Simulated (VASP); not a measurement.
Write the native input for VASP 6.6.1 that does the following.

```yaml
Task: single point
Functional: LDA
Potentials_or_basis: VASP PAW LDA potentials, release 64 (Y_sv)
Cutoff: 520 eV
k_mesh: 10 × 10 × 6
Occupations: gaussian, width 0.03 eV
Spin: no spin polarisation
Dipole_correction: no
Further_INCAR_settings: ALGO = Normal; EDIFF = 1e-06; NBANDS = 18
```

The structure of Y lies in POSCAR:

```
Y
1.0
    3.5392700426      0.0000000000      0.0000000000
   -1.7696350213      3.0650977678      0.0000000000
    0.0000000000      0.0000000000      5.5248319794
Y
2
Direct
    0.3333333333      0.6666666667      0.2500000000
    0.6666666667      0.3333333333      0.7500000000
```

The input as run:

INCAR

```
PREC = Accurate
ENCUT = 520
EDIFF = 1E-6
ISMEAR = 0
SIGMA = 0.03
LREAL = F
LASPH = T
NELM = 80
ALGO = Normal
ISIF = 2
LWAVE = F
LCHARG = F
GGA = CA
NBANDS = 18
```

KPOINTS

```
Automatic mesh
0
Gamma
  10 10 6
```

Potentials or basis: VASP PAW LDA potentials, release 64 (Y_sv).

Launch:

```sh
$ cat potpaw_LDA.64/Y_sv/POTCAR > POTCAR
$ mpirun -np 1 vasp_std > vasp.out
```

Results of the run:

The pressure is -0.1 GPa and the band gap on the k mesh is zero (bands 11 and 12 overlap by 1.77 eV).

It took 26 s on 1 thread of Intel Xeon 8481C, with other jobs on the host, peak memory 0.2 GiB.
